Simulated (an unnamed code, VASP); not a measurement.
**InSb in VASP and in the unnamed code**

File POSCAR:

```
InSb
1.0
   -0.1040675326      3.2738308755      3.2738308755
    3.2738308755     -0.1040675326      3.2738308755
    3.2738308755      3.2738308755     -0.1040675326
In Sb
1 1
Direct
   -0.0025395477     -0.0025395477     -0.0025395477
    0.2525395477      0.2525395477      0.2525395477
```

File INCAR.step1:

```
PREC     = Accurate       # precision mode
ENCUT    = 520            # plane-wave cutoff, eV
ISMEAR   = -1             # smearing method
SIGMA    = 0.02           # smearing width, eV
LREAL    = F              # projectors in reciprocal space
LASPH    = T              # aspherical terms in the spheres
NELM     = 150            # most SCF steps
LNONCOLLINEAR= T              # non-collinear magnetism
MAGMOM   = 0 0 0 0 0 0    # initial moments
LSORBIT  = T              # spin-orbit coupling
GGA_COMPAT= F            
NBANDS   = 30             # bands
GGA      = PE             # functional
ALGO     = Normal         # electronic algorithm
EDIFF    = 1E-4           # SCF threshold, eV
LWAVE    = T              # write WAVECAR
LCHARG   = F              # write CHGCAR
```

INCAR.step2

```
PREC     = Accurate       # precision mode
ENCUT    = 520            # plane-wave cutoff, eV
EDIFF    = 1E-6           # SCF threshold, eV
ISMEAR   = -1             # smearing method
SIGMA    = 0.02           # smearing width, eV
LREAL    = F              # projectors in reciprocal space
LASPH    = T              # aspherical terms in the spheres
NELM     = 150            # most SCF steps
ALGO     = Normal         # electronic algorithm
ISIF     = 2              # what is computed and relaxed
LWAVE    = F              # write WAVECAR
LCHARG   = T              # write CHGCAR
LNONCOLLINEAR= T              # non-collinear magnetism
MAGMOM   = 0 0 0 0 0 0    # initial moments
LORBIT   = 11             # projections on sites
LSORBIT  = T              # spin-orbit coupling
GGA_COMPAT= F            
LORBMOM  = T            
METAGGA  = R2SCAN         # meta-GGA
LMIXTAU  = T            
LVHAR    = T            
NBANDS   = 30             # bands
ISTART   = 1
```

KPOINTS

```
Automatic mesh
0
Gamma
  6 6 6
```

Input for the unnamed code:

```yaml
crystal:
  lattice:
    - [-0.1040675326, 3.2738308755, 3.2738308755]
    - [3.2738308755, -0.1040675326, 3.2738308755]
    - [3.2738308755, 3.2738308755, -0.1040675326]
  atoms:
    - { symbol: In, position: [-0.0025395477, -0.0025395477, -0.0025395477] }
    - { symbol: Sb, position: [0.2525395477, 0.2525395477, 0.2525395477] }
kpoints:
  mp_grid: { grid: [6, 6, 6] }
  band_path:
    path:
      - [0.0, 0.0, 0.0]
      - [-0.5, -0.5, 0.0]
      - [-0.375, -0.375, 0.25]
      - [-0.375, 0.0, 0.375]
      - [0.0, 0.0, 0.5]
      - [-0.5, -0.25, 0.25]
      - [-0.03125, 0.0, 0.029948]
      - [0.5, 0.5, 0.5]
    npoints: 1
hamiltonian:
  xc: r2scan
scf:
  occupations: { method: fermi_dirac, width: 0.02 }
  n_extra_bands: 8
magnetization:
  noncollinear: true
  spin_orbit: true
output:
  forces: true
  stress: true
  eigenvalues: true
  write_density: true
  write_potential: true
  elf: true
  volumetric_format: npy
```

Change from the starting cell: epitaxial_111 strain +3.0%.

Alike in both runs: task single point; functional r2SCAN; k mesh 6 × 6 × 6; occupations fermi-dirac, width 0.02 eV; non-collinear spin, spin-orbit coupling.

|  | VASP | unnamed code |
| --- | --- | --- |
| version | VASP 6.6.1 | unnamed code |
| potentials or method | VASP PAW PBE potentials, release 64 (In_d, Sb) | plane waves, PAW |
| plane-wave cutoff (eV) | 520 | 500 |
| valence electrons in the cell | 18 | 28 |

```tsv
	VASP	unnamed code	unnamed code less VASP
pressure (GPa)	-1.6	-1.6	-0.02
traceless stress, the component that is largest in VASP (GPa)	0.81	0.81	-0.002
```

VASP's potentials were made for PBE, not for r2SCAN. The functional is the same, so the differences come from potentials, cutoffs and numerics. VASP's potentials hold 18 valence electrons a cell and the unnamed code's 28, so a difference there can come from the potentials and not from the codes.

Run times:

- unnamed code: 14 s of wall time on 1 NVIDIA H100 GPU, with 2 threads of an AMD EPYC 7R13 (Zen 3).

Each time is that of a single run on a host shared with other jobs, which can slow it. A run may also have computed things that aren't shown. The unnamed code was a development build.
